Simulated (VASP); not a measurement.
# Fe (P6_3/mmc) in VASP: a series of runs, part 2 of 2

VASP 6.6.1. Earlier steps stand in the parts before.

### 3 Single point, PBEsol (zz strain of +2 %)

INCAR

```
SYSTEM = Fe
  PREC = Accurate
  ENCUT = 520
  EDIFF = 1E-6
  ISMEAR = -1
  SIGMA = 0.08
  LREAL = .FALSE.
  LASPH = .TRUE.
  NELM = 60
  ALGO = Normal
  ISIF = 2
  LWAVE = .FALSE.
  LCHARG = .FALSE.
  GGA = PS
  NBANDS = 15
```

KPOINTS

```
regular mesh
0
G
  17 17 10
  0 0 0
```

POSCAR

```
Fe
1.0
    2.4341575853      0.0000000000      0.0000000000
   -1.2170787927      2.1080423057      0.0000000000
    0.0000000000      0.0000000000      3.9187731594
Fe
2
Direct
    0.3333333333      0.6666666667      0.2500000000
    0.6666666667      0.3333333333      0.7500000000
```

Potentials or basis: VASP PAW PBE potentials, release 64 (Fe).

On the command line:

```sh
$ cat potpaw_PBE.64/Fe/POTCAR > POTCAR
$ mpirun -np 1 vasp_std > vasp.out
```

OUTCAR:

```text
SYSTEM = Fe
   PREC = Accurate
   ENCUT = 520
   EDIFF = 1E-6
   ISMEAR = -1
   LREAL = .FALSE.
   LASPH = .TRUE.
   NELM = 60
   ISIF = 2
   GGA = PS

 ion  position               nearest neighbor table
   1  0.333  0.667  0.250-   2 2.41   2 2.41   2 2.41   2 2.41   2 2.41   2 2.41
   2  0.667  0.333  0.750-   1 2.41   1 2.41   1 2.41   1 2.41   1 2.41   1 2.41

  LATTYP: Found a hexagonal cell.
 ALAT       =     2.4341575853
 C/A-ratio  =     1.6099093925

  Lattice vectors:

 A1 = (   2.4341575853,   0.0000000000,   0.0000000000)
 A2 = (  -1.2170787927,   2.1080423057,   0.0000000000)
 A3 = (   0.0000000000,   0.0000000000,   3.9187731594)

Analysis of symmetry for initial positions (statically):
=====================================================================
 Subroutine PRICEL returns:
 Original cell was already a primitive cell.

 Routine SETGRP: Setting up the symmetry group for a
 hexagonal supercell.

 Subroutine GETGRP returns: Found 24 space group operations
 (whereof 12 operations were pure point group operations)
 out of a pool of 24 trial point group operations.

The static configuration has the point symmetry D_3d.
 The point group associated with its full space group is D_6h.

Analysis of symmetry for dynamics (positions and initial velocities):
=====================================================================
 Subroutine PRICEL returns:
 Original cell was already a primitive cell.

 Routine SETGRP: Setting up the symmetry group for a
 hexagonal supercell.

 Subroutine GETGRP returns: Found 24 space group operations
 (whereof 12 operations were pure point group operations)
 out of a pool of 24 trial point group operations.

The dynamic configuration has the point symmetry D_3d.
 The point group associated with its full space group is D_6h.

 Subroutine INISYM returns: Found 24 space group operations
 (whereof 12 operations are pure point group operations),
[... 122 lines left out ...]
   LHFCALC =     F    Hartree Fock is set to
   AEXX    =    0.0000 exact exchange contribution
   IVDW    =     0    specifies the selected vdW correction
   LEPSILON=     F    determine dielectric tensor
   LRPA    =     F    only Hartree local field effects (RPA)
 non-spin polarized calculation
  energy-cutoff  :      520.00
  volume of cell :       20.11
 maximum number of plane-waves:       563
 NGX is ok and might be reduce to    18
   NGX =  9   NGY =  9   NGZ = 15

 number of electron      16.0000019 magnetization

 Free energy of the ion-electron system (eV)
  ---------------------------------------------------
  ext. energy  EPLUGINS =         0.00000000
  ---------------------------------------------------
  free energy    TOTEN  =       -17.87738226 eV

  energy without entropy =      -17.82181284  energy(sigma->0) =      -17.84959755

 E-fermi :   6.8952     XC(G=0): -14.0317

 val. band max:        6.8923027577   @ k =   0.2941   0.0588   0.1000
 cond. band min:       6.9035074050   @ k =   0.2941   0.1176   0.1000
 fundamental gap:      0.0112046473
 Fermi energy:         6.8951943188

 k-point     1 :       0.0000    0.0000    0.0000
  band No.  band energies     occupation
      1      -2.1424      2.00000
      2       1.8512      2.00000
      3       5.2169      2.00000
      4       5.2184      2.00000
      5       5.2184      2.00000
      6       5.6663      2.00000
      7       5.6663      2.00000
      8       6.1236      1.99987
      9       6.1236      1.99987
     10       7.1744      0.05916
     11       7.6251      0.00022
     12       7.6251      0.00022
     13      15.5173      0.00000
     14      29.1382      0.00000
[... 401 lines left out ...]
      2       3.2204      2.00000
      3       3.4676      2.00000
      4       3.7010      2.00000
      5       5.0025      2.00000
      6       5.2935      2.00000
      7       5.7796      2.00000
      8       6.3315      1.99826
      9       7.0514      0.24844
     10       7.5781      0.00039
     11       7.7976      0.00003
     12      14.1519      0.00000
     13      16.0012      0.00000
     14      20.6201      0.00000
     15      21.3681      0.00000

 [... further k-points ...]

------------------------ aborting loop because EDIFF is reached ----------------------------------------

  FORCE on cell =-STRESS in cart. coord.  units (eV):
  Direction    XX          YY          ZZ          XY          YZ          ZX
  --------------------------------------------------------------------------------------
  -------------------------------------------------------------------------------------
  Total       -0.6029607     -0.6029607     -1.6536904      0.0000000     -0.0000000      0.0000000
  in kB      -48.0420437    -48.0420437   -131.7609278      0.0000000     -0.0000000      0.0000000
  external PRESSURE =     -75.9483384 kB  Pullay stress =       0.0000000 kB

 VOLUME and BASIS-vectors are now :
 -----------------------------------------------------------------------------
  energy-cutoff  :      520.00
  volume of cell :       20.11
      direct lattice vectors                 reciprocal lattice vectors
     2.434157585  0.000000000  0.000000000     0.410819746  0.237186891  0.000000000
    -1.217078793  2.108042306  0.000000000     0.000000000  0.474373781  0.000000000
     0.000000000  0.000000000  3.918773159     0.000000000  0.000000000  0.255181905

 POSITION                                       TOTAL-FORCE (eV/Angst)
 -----------------------------------------------------------------------------------
     -0.00000      1.40536      0.97969         0.000000      0.000000      0.000000
      1.21708      0.70268      2.93908        -0.000000     -0.000000      0.000000
 -----------------------------------------------------------------------------------
    total drift:                                0.000000     -0.000000     -0.000000

  FREE ENERGIE OF THE ION-ELECTRON SYSTEM (eV)
  ---------------------------------------------------
  free  energy   TOTEN  =       -17.8773822550 eV

  energy  without entropy=      -17.8218128377  energy(sigma->0) =      -17.84959755
```

stdout:

```text
POSCAR found type information on POSCAR Fe
 POSCAR found :  1 types and       2 ions
 scaLAPACK will be used
 -----------------------------------------------------------------------------
|                                                                             |
|                                                                             |
|     You enforced a specific xc type in the INCAR file but a different       |
|     I HOPE YOU KNOW WHAT YOU ARE DOING!                                     |
|                                                                             |
 -----------------------------------------------------------------------------

 LDA part: xc-table for (Slater+PW92), standard interpolation
 POSCAR, INCAR and KPOINTS ok, starting setup
 FFT: planning ... GRIDC
 FFT: planning ... GRID_SOFT
 FFT: planning ... GRID
 WAVECAR not read
 entering main loop
```

Wall time 1.8 min (1 thread of Intel Xeon 8259CL, shared host); peak memory 0.17 GiB.

Results:

```
Free energy            : -17.8774 eV
Pressure               : -7.6 GPa
Band gap on the k mesh : zero (bands 8 and 9 overlap by 1.89 eV)
```

Levels at points of the mesh, in eV from the Fermi level:
| k point | band 6 | band 7 | band 8 | band 9 | band 10 | band 11 |
| --- | --- | --- | --- | --- | --- | --- |
| (0.00, 0.00, 0.00) | -1.23 | -1.23 | -0.77 | -0.77 | 0.28 | 0.73 |
| (0.00, 0.00, 0.50) | -1.77 | -1.77 | -1.77 | 0.33 | 0.33 | 0.33 |

Caveat: the cell differs from its parent crystal (zz strain of +2 %); the cell stands under tension; the PAW data sets were made with another functional, which shifts forces and pressure a little; the run has no spin polarisation.

### 4 Single point, PBEsol (equal xx and yy strain of +1 %)

INCAR

```
PREC = Accurate
ENCUT = 520
EDIFF = 1E-7
ISMEAR = -1
SIGMA = 0.08
LREAL = F
LASPH = T
NELM = 60
ALGO = Normal
ISIF = 2
LWAVE = F
LCHARG = F
GGA = PS
NBANDS = 15
```

KPOINTS

```
regular mesh
0
Gamma
  17 17 10
```

POSCAR

```
Fe
1.0
    2.4584991612      0.0000000000      0.0000000000
   -1.2292495806      2.1291227288      0.0000000000
    0.0000000000      0.0000000000      3.8419344700
Fe
2
Direct
    0.3333333333      0.6666666667      0.2500000000
    0.6666666667      0.3333333333      0.7500000000
```

On the command line:

```sh
$ cat potpaw_PBE.64/Fe/POTCAR > POTCAR
$ mpirun -np 1 vasp_std > vasp.out
```

Wall time 1.7 min (1 thread of Intel Xeon 8259CL, shared host); peak memory 0.17 GiB.

It converged, with:

```
Free energy            : -17.8816 eV
Pressure               : -7.5 GPa
Band gap on the k mesh : zero (bands 8 and 9 overlap by 1.82 eV)
```

Stress tensor (GPa, compression positive):
```
-9.09  0.00  0.00
 0.00 -9.09  0.00
 0.00  0.00 -4.19
```

Levels at points of the mesh, in eV from the Fermi level:
| k point | band 5 | band 6 | band 7 | band 8 | band 9 | band 10 | band 11 | band 12 |
| --- | --- | --- | --- | --- | --- | --- | --- | --- |
| (0.00, 0.00, 0.00) | -1.49 | -1.21 | -1.21 | -0.92 | -0.92 | 0.66 | 0.73 | 0.73 |
| (0.00, 0.00, 0.50) | -1.84 | -1.84 | -1.84 | -1.84 | 0.33 | 0.33 | 0.33 | 0.33 |

Caveat: the cell differs from its parent crystal (equal xx and yy strain of +1 %); the cell stands under tension; the PAW data sets were made with another functional, which shifts forces and pressure a little; the run has no spin polarisation.

### 5 Single point, PBEsol (zz strain of +3 %)

INCAR

```
ALGO = Normal ; EDIFF = 1E-6
ENCUT = 520 ; GGA = PS
ISIF = 2 ; ISMEAR = -1
LASPH = T ; LCHARG = F
LREAL = F ; LWAVE = F
NBANDS = 15 ; NELM = 60
PREC = Accurate ; SIGMA = 0.08
```

KPOINTS

```
k-points
0
Gamma
  17 17 10
```

POSCAR

```
Fe
1.0
    2.4341575853      0.0000000000      0.0000000000
   -1.2170787927      2.1080423057      0.0000000000
    0.0000000000      0.0000000000      3.9571925041
Fe
2
Direct
    0.3333333333      0.6666666667      0.2500000000
    0.6666666667      0.3333333333      0.7500000000
```

On the command line:

```sh
$ cat potpaw_PBE.64/Fe/POTCAR > POTCAR
$ mpirun -np 1 vasp_std > vasp.out
```

Wall time 96 s (1 thread of Intel Xeon 8259CL, shared host); peak memory 0.17 GiB.

It converged, with:

| Item | Value |
| --- | --- |
| Free energy | -17.8578 eV |
| Pressure | -10.3 GPa |
| Band gap on the k mesh | zero (bands 8 and 9 overlap by 1.86 eV) |

Stress tensor (GPa, compression positive):
```
 -6.09   0.00   0.00
  0.00  -6.09   0.00
  0.00   0.00 -18.57
```

Levels at points of the mesh, in eV from the Fermi level:
| k point | band 4 | band 5 | band 6 | band 7 | band 8 | band 9 | band 10 | band 11 | band 12 | band 13 |
| --- | --- | --- | --- | --- | --- | --- | --- | --- | --- | --- |
| (0.00, 0.00, 0.00) | -1.64 | -1.64 | -1.22 | -1.22 | -0.71 | -0.71 | 0.16 | 0.72 | 0.72 | 8.38 |
| (0.00, 0.00, 0.50) | -2.21 | -1.72 | -1.72 | -1.72 | -1.72 | 0.32 | 0.32 | 0.32 | 0.32 | 16.49 |

Caveat: the cell differs from its parent crystal (zz strain of +3 %); the cell stands under tension; the PAW data sets were made with another functional, which shifts forces and pressure a little; the run has no spin polarisation. Spin polarisation is off, so any magnetic state and its effect on volume and gap are missing.

### 6 Overview

```tsv
cell	gap on the mesh (eV)	pressure (GPa)
a = 2.450, b = 2.450, c = 3.867 Å, angles 90.0, 90.0, 120.0°, 2 atoms	none	-7.6
a = 2.434, b = 2.434, c = 3.919 Å, angles 90.0, 90.0, 120.0°, 2 atoms	none	-7.6
a = 2.458, b = 2.458, c = 3.842 Å, angles 90.0, 90.0, 120.0°, 2 atoms	none	-7.5
a = 2.434, b = 2.434, c = 3.957 Å, angles 90.0, 90.0, 120.0°, 2 atoms	none	-10.3
```

Alike in all rows: task single point; level PBEsol; potentials or basis VASP PAW PBE potentials, release 64 (Fe); no spin polarisation; k mesh 17 × 17 × 10; cutoff (eV) 520; smearing fermi-dirac 0.08 eV.

Caveats: the cell stands under tension; the PAW data sets were made with another functional, which shifts forces and pressure a little; the run has no spin polarisation.

Total energies depend on the potentials used, so only differences within one code and one set of settings carry meaning.
